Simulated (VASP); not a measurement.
# PtSe2 in VASP: a series of runs, part 2 of 2

VASP 6.6.1. Earlier steps stand in the parts before.

## 4. Single point, HSE06 (strain +3.0%)

Contents of POSCAR:

```
PtSe2
1.0
    3.8138707794      0.0000000000      0.0000000000
   -1.9069353897      3.3029089817      0.0000000000
    0.0000000000      0.0000000000     30.0620632936
Pt Se
1 2
Direct
    0.0000000000      0.0000000000      0.2993806484
    0.3333333333      0.6666666667      0.3413080586
    0.6666666667      0.3333333333      0.2574532381
```

Contents of INCAR.step1:

```
  ALGO = Normal
  DIPOL = 0.5 0.5 0.299
  EDIFF = 1E-5
  ENCUT = 520
  GGA = PE
  IDIPOL = 3
  ISIF = 2
  ISMEAR = 0
  LASPH = True
  LCHARG = False
  LDIPOL = True
  LREAL = False
  LWAVE = True
  NBANDS = 18
  NELM = 100
  PREC = Accurate
  SIGMA = 0.01
```

Contents of INCAR.step2:

```
  ALGO = Normal
  DIPOL = 0.5 0.5 0.299
  EDIFF = 1E-6
  ENCUT = 520
  GGA = PE
  HFSCREEN = 0.2079
  IDIPOL = 3
  ISIF = 2
  ISMEAR = 0
  ISTART = 1
  LASPH = True
  LCHARG = False
  LDIPOL = True
  LHFCALC = True
  LREAL = False
  LWAVE = False
  NBANDS = 18
  NELM = 100
  PREC = Accurate
  PRECFOCK = Normal
  SIGMA = 0.01
```

Contents of KPOINTS:

```
k-points
0
Gamma
  6 6 1
```

Potentials or basis: VASP PAW PBE potentials, release 64 (Pt, Se).

The run is started by

```bash
$ cat potpaw_PBE.64/Pt/POTCAR potpaw_PBE.64/Se/POTCAR > POTCAR
$ cp INCAR.step1 INCAR
$ mpirun -np 1 vasp_std > vasp.out
$ cp INCAR.step2 INCAR
$ mpirun -np 1 vasp_std > vasp.out
```

OUTCAR:

```text
EDIFF = 1E-6
   ENCUT = 520
   GGA = PE
   HFSCREEN = 0.2079
   ISIF = 2
   ISMEAR = 0
   ISTART = 1
   LASPH = True
   LHFCALC = True
   LREAL = False
   NELM = 100
   PREC = Accurate
   PRECFOCK = Normal

 ion  position               nearest neighbor table
   1  0.000  0.000  0.299-   2 2.54   2 2.54   2 2.54   3 2.54   3 2.54   3 2.54
   2  0.333  0.667  0.341-   1 2.54   1 2.54   1 2.54
   3  0.667  0.333  0.257-   1 2.54   1 2.54   1 2.54

  LATTYP: Found a hexagonal cell.
 ALAT       =     3.8138707794
 C/A-ratio  =     7.8822972860

  Lattice vectors:

 A1 = (   3.8138707794,   0.0000000000,   0.0000000000)
 A2 = (  -1.9069353897,   3.3029089817,   0.0000000000)
 A3 = (   0.0000000000,   0.0000000000,  30.0620632936)

Analysis of symmetry for initial positions (statically):
=====================================================================
 Subroutine PRICEL returns:
 Original cell was already a primitive cell.

 Routine SETGRP: Setting up the symmetry group for a
 hexagonal supercell.

 Subroutine GETGRP returns: Found 12 space group operations
 (whereof  6 operations were pure point group operations)
[... 164 lines left out ...]
 fundamental gap:      2.1905388142
 Fermi energy:        -4.4001355321

 k-point     1 :       0.0000    0.0000    0.0000
  band No.  band energies     occupation
      1     -19.7193      2.00000
      2     -17.6288      2.00000
      3     -10.1679      2.00000
      4     -10.1679      2.00000
      5     -10.0152      2.00000
      6      -8.0212      2.00000
[... 124 lines left out ...]
      5      -9.8313      2.00000
      6      -8.2969      2.00000
[... 10 lines left out ...]
     17       5.0274      0.00000
     18       5.0589      0.00000

------------------------ aborting loop because EDIFF is reached ----------------------------------------

 vacuum level on the upper side and lower side of the slab       (xc-potential included)        -0.010        -0.011

  FORCE on cell =-STRESS in cart. coord.  units (eV):
  Direction    XX          YY          ZZ          XY          YZ          ZX
  --------------------------------------------------------------------------------------
  -------------------------------------------------------------------------------------
  Total       -3.0970582     -3.0970582     -0.7163546      0.0000000      0.0000000     -0.0000000
  in kB      -13.1032367    -13.1032367     -3.0308000      0.0000000      0.0000000     -0.0000000
  external PRESSURE =      -9.7457578 kB  Pullay stress =       0.0000000 kB

 VOLUME and BASIS-vectors are now :
 -----------------------------------------------------------------------------
  energy-cutoff  :      520.00
  volume of cell :      378.69
      direct lattice vectors                 reciprocal lattice vectors
     3.813870779  0.000000000  0.000000000     0.262200808  0.151381707  0.000000000
    -1.906935390  3.302908982  0.000000000     0.000000000  0.302763414  0.000000000
     0.000000000  0.000000000 30.062063294     0.000000000  0.000000000  0.033264516

 POSITION                                       TOTAL-FORCE (eV/Angst)
 -----------------------------------------------------------------------------------
      0.00000      0.00000      9.00000         0.000000      0.000000     -0.000000
     -0.00000      2.20194     10.26042         0.000000      0.000000     -0.277480
      1.90694      1.10097      7.73958        -0.000000      0.000000      0.277480
 -----------------------------------------------------------------------------------
    total drift:                                0.000000     -0.000000      0.000451

  FREE ENERGIE OF THE ION-ELECTRON SYSTEM (eV)
  ---------------------------------------------------
  free  energy   TOTEN  =       -17.1926845885 eV

  energy  without entropy=      -17.1926845885  energy(sigma->0) =      -17.19268459

 vacuum level on the upper side and lower side of the slab         1.780         1.780
```

OUTCAR.step1:

```text
EDIFF = 1E-5
   ENCUT = 520
   GGA = PE
   ISIF = 2
   ISMEAR = 0
   LASPH = True
   LREAL = False
   NELM = 100
[... 359 lines left out ...]
     -0.00000      2.20194     10.26042        -0.000000      0.000000      0.110515
      1.90694      1.10097      7.73958         0.000000      0.000000     -0.110515
 -----------------------------------------------------------------------------------
    total drift:                                0.000000     -0.000000     -0.000759

  FREE ENERGIE OF THE ION-ELECTRON SYSTEM (eV)
  ---------------------------------------------------
  free  energy   TOTEN  =       -14.2749808793 eV

  energy  without entropy=      -14.2749808793  energy(sigma->0) =      -14.27498088

 vacuum level on the upper side and lower side of the slab         1.491         1.479
```

Wall time 55 min (1 thread of Intel Xeon 8259CL, shared host); peak memory 0.62 GiB.

Results:

```yaml
Free_energy: -17.1927 eV
Largest_force: 0.277 eV/Å
Band_gap_on_the_k_mesh: 2.19 eV
```

Forces in eV/Å, atoms in the order of the input:
```
Pt   0.000  0.000  0.000
Se   0.000  0.000 -0.277
Se   0.000  0.000  0.277
```

Caveat: the cell differs from its parent crystal (strain +3.0%); the PAW data sets were made with another functional, which shifts forces and pressure a little; spin-orbit coupling is left out, which moves the levels of the heavy elements.

## 5. Summary

```tsv
level	cell	k mesh	grid for exact exchange (PRECFOCK)	share of exact exchange	screening parameter	gap on the mesh (eV)	largest force (eV/Å)
r2SCAN	a = 3.814, b = 3.814, c = 30.062 Å, angles 90.0, 90.0, 120.0°, 3 atoms, strain +3.0%	12 × 12 × 1	-	-	-	1.45	0.01
r2SCAN	a = 3.851, b = 3.851, c = 30.062 Å, angles 90.0, 90.0, 120.0°, 3 atoms, strain +4.0%	12 × 12 × 1	-	-	-	1.35	-
HSE06	a = 3.814, b = 3.814, c = 30.062 Å, angles 90.0, 90.0, 120.0°, 3 atoms, strain +3.0%	6 × 6 × 1	Normal	0.25	0.2079 1/Å	2.19	0.28
```

Alike in all rows: task single point; potentials or basis VASP PAW PBE potentials, release 64 (Pt, Se); no spin polarisation; cutoff (eV) 520; smearing gaussian 0.01 eV.

Caveats: the PAW data sets were made with another functional, which shifts forces and pressure a little; spin-orbit coupling is left out, which moves the levels of the heavy elements.

Absolute energies hang on the potentials; compare differences alone.
